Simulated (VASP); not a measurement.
PbSe2: single point with r2SCAN

The system is PbSe2.

```
CELL_PARAMETERS angstrom
0.00000 3.53633 3.53633
3.53633 0.00000 3.53633
3.53633 3.53633 0.00000
ATOMIC_POSITIONS crystal
Pb 0.99684 0.99924 0.00449
Se 0.24813 0.24255 0.24800
Se 0.76016 0.75945 0.74021
```

```json
{
  "Program": "VASP 6.6.1",
  "Task": "single point",
  "Functional": "r2SCAN",
  "Potentials or basis": "VASP PAW PBE potentials, release 64 (Pb_d, Se)",
  "Cutoff": "520 eV",
  "k mesh": "4 × 4 × 4",
  "Occupations": "fermi-dirac, width 0.026 eV",
  "Spin": "no spin polarisation",
  "Dipole correction": "no",
  "Further INCAR settings": "ALGO = Normal; EDIFF = 1e-06; NBANDS = 20"
}
```

```
Pressure               : 0.3 GPa
Largest force          : 0.070 eV/Å
Band gap on the k mesh : zero (band 13 reaches 3.52 eV, above the bottom of band 14 at 2.22 eV)
```

Forces on the atoms (eV/Å):
```
Pb  -0.048 -0.027  0.040
Se   0.038  0.052  0.025
Se   0.011 -0.025 -0.065
```

Stress tensor (GPa, compression positive):
```
0.33 0.64 0.11
0.64 0.37 0.20
0.11 0.20 0.14
```

Levels at points of the mesh, in eV from the Fermi level:
```tsv
k point	band 11	band 12	band 13	band 14	band 15	band 16
(0.00, 0.00, 0.00)	-2.15	-1.17	-0.91	-0.75	2.60	2.82
(0.50, 0.00, 0.00)	-2.28	-1.63	-1.39	0.58	4.66	4.95
(0.00, 0.50, 0.00)	-2.30	-1.63	-1.43	0.56	4.69	4.95
(0.00, 0.00, 0.50)	-2.31	-1.53	-1.28	0.67	4.61	4.91
(0.50, 0.50, 0.50)	-2.33	-1.42	-1.26	0.74	4.64	4.83
(0.50, 0.50, 0.00)	-1.25	0.38	0.45	0.75	3.38	5.97
(0.00, 0.50, 0.50)	-1.24	0.41	0.43	0.74	3.37	6.03
(0.50, 0.00, 0.50)	-1.24	0.42	0.43	0.74	3.37	6.03
```

Run time: 2.4 min on 1 thread of Intel(R) Xeon(R) 6975P-C (Granite Rapids), on a shared host, peak memory 0.28 GiB.

Caveat: the k points lie up to 0.38 Å⁻¹ apart; the PAW data sets were made with another functional, which shifts forces and pressure a little; spin-orbit coupling is left out, which moves the levels of the heavy elements.
